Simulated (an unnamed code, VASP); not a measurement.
# LiF: VASP beside the unnamed code

```
Li F
1.0
     1.50225   -2.58390   -0.04038
    -4.50799   -2.58462   -0.12335
    -0.10285   -0.17498   -7.23549
Li F
6 6
Direct
  0.48143 0.00003 0.66958
  0.96650 0.49285 0.67221
  0.25456 0.74690 0.99710
  0.77070 0.25318 0.00107
  0.76469 0.74166 0.33798
  0.24660 0.25482 0.32363
  0.75562 0.74558 0.83832
  0.25425 0.25861 0.82866
  0.47682 0.00343 0.17668
  0.02652 0.49283 0.16431
  0.25769 0.75939 0.49306
  0.74462 0.25073 0.49738
```

Change from the starting cell: cell x2, atoms moved at random (sigma 0.05 Å) and cell strained at random (1.5 %), then relaxed without symmetry.

Alike in both runs: task relaxation of cell and atoms; functional PBE; k mesh 4 × 4 × 2; occupations gaussian, width 0.1 eV; no spin polarisation.

|  | VASP | unnamed code |
| --- | --- | --- |
| version | VASP 6.6.1 | unnamed code |
| potentials or method | VASP PAW PBE potentials, release 64 (Li_sv, F) | scalar-relativistic, plane waves, PAW |
| plane-wave cutoff (eV) | 600 | 420 |
| valence electrons in the cell | 60 | 60 |

VASP gave:

* gap on the k mesh at the Fermi level, each at its own relaxed structure (eV): 8.94
* relaxed volume (Å³/atom): 8.30
* relaxed length of the cell vector where the two differ most in proportion (Å): 4.959

Task: Which values does the unnamed code return?

Result: gap on the k mesh at the Fermi level, each at its own relaxed structure (eV): 8.82; relaxed volume (Å³/atom): 8.42; relaxed length of the cell vector where the two differ most in proportion (Å): 4.983.

The k mesh is coarse, so the values compare programs but aren't converged. Noted on VASP's run: the cutoff is under 1.25 times that of the potentials, so the pressure is a little rough.

How long it took:

- unnamed code: 18 s of wall time on 4 threads of an Arm Neoverse V2, started by `dft run input.yaml --threads 4 --pin off --max-ram 8192MiB --backend cpu --events-out ev --progress --plain --runs-dir out`.

Each time is that of a single run on a shared host, so it is rough. The unnamed code's time covers its whole relaxation, of 10 steps. The unnamed code was a development build. These times show the scale of the cost.
